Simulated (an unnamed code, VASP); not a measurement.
**WSe2: VASP beside the unnamed code**

Contents of INCAR:

```
SYSTEM = WSe2
PREC     = Accurate       ! precision mode
ENCUT    = 520            ! plane-wave cutoff, eV
EDIFF    = 1E-6           ! SCF threshold, eV
ISMEAR   = 0              ! smearing method
SIGMA    = 0.05           ! smearing width, eV
LREAL    = .FALSE.        ! projectors in reciprocal space
LASPH    = .TRUE.         ! aspherical terms in the spheres
NELM     = 60             ! most SCF steps
ALGO     = Normal         ! electronic algorithm
ISIF     = 2              ! what is computed and relaxed
LWAVE    = .FALSE.        ! write WAVECAR
LCHARG   = .TRUE.         ! write CHGCAR
GGA      = PS             ! functional
IVDW     = 12             ! dispersion correction
LELF     = .TRUE.         ! ELF
LVHAR    = .TRUE.       
NBANDS   = 35             ! bands
LUSENCCL = .FALSE.
```

The input KPOINTS:

```
Automatic mesh
0
G
  12 12 4
  0 0 0
```

File POSCAR:

```
WSe2
1.0
    3.3112171764      0.0000000000      0.0000000000
   -1.6556085882      2.7976567729      0.0000000000
    0.0000000000      0.0000000000     12.4145017028
W Se
2 4
Direct
    0.3333333333      0.6666666667      0.2500000000
    0.6666666667      0.3333333333      0.7500000000
    0.3333333333      0.6666666667      0.6145805872
    0.6666666667      0.3333333333      0.1145805872
    0.3333333333      0.6666666667      0.8854194128
    0.6666666667      0.3333333333      0.3854194128
```

Input for the unnamed code:

```yaml
crystal:
  lattice:
    - [3.3112171764, 0.0, 0.0]
    - [-1.6556085882, 2.7976567729, 0.0]
    - [0.0, 0.0, 12.4145017028]
  atoms:
    - { symbol: W, position: [0.3333333333, 0.6666666667, 0.25] }
    - { symbol: W, position: [0.6666666667, 0.3333333333, 0.75] }
    - { symbol: Se, position: [0.3333333333, 0.6666666667, 0.6145805872] }
    - { symbol: Se, position: [0.6666666667, 0.3333333333, 0.1145805872] }
    - { symbol: Se, position: [0.3333333333, 0.6666666667, 0.8854194128] }
    - { symbol: Se, position: [0.6666666667, 0.3333333333, 0.3854194128] }
basis:
  ecutwfc: 420
kpoints:
  mp_grid: { grid: [12, 12, 4] }
hamiltonian:
  xc: pbesol
  dispersion: d3bj
scf:
  occupations: { method: gaussian, width: 0.05 }
output:
  forces: true
  stress: true
  eigenvalues: true
```

Change from the starting cell: strain +0.0250 x Voigt [1, 0, 0, 0, 0, 0], atoms carried along.

Alike in both runs: task single point; functional PBEsol; dispersion D3(BJ); k mesh 12 × 12 × 4; occupations gaussian, width 0.05 eV; no spin polarisation.

|  | VASP | unnamed code |
| --- | --- | --- |
| version | VASP 6.6.1 | unnamed code |
| potentials or method | VASP PAW PBE potentials, release 64 (W_sv, Se) | scalar-relativistic, plane waves, PAW |
| plane-wave cutoff (eV) | 520 | 420 |
| valence electrons in the cell | 52 | 92 |

```csv
,VASP,unnamed code,unnamed code less VASP
gap on the k mesh at the Fermi level (eV),0.71,0.71,+0.006
least direct gap on the mesh (eV),1.54,1.54,+0.003
pressure (GPa),-3.0,-3.5,-0.45
"traceless stress, the component that is largest in VASP (GPa)",-2.76,-2.70,+0.060
rms of the force components (eV/Å),0.124,0.147,+0.0221
```

VASP's potentials were made for PBE, not for PBEsol. Atom by atom the forces differ by 0.028 eV/Å (rms over components). VASP's potentials hold 52 valence electrons a cell and the unnamed code's 92, so a difference there can come from the potentials and not from the codes.

Neither program's run includes spin-orbit coupling.

Cost of the runs:

- unnamed code: 27 s of wall time on 1 thread of an Intel Xeon Platinum 8488C (Sapphire Rapids), started by `dft run input.yaml --threads 1 --pin off --max-ram 2560MiB --backend cpu --events-out ev --progress --plain --runs-dir out`.

Each run was timed once on a host shared with other jobs, which can slow it. A time includes anything else that the run computed. The unnamed code was a development build.
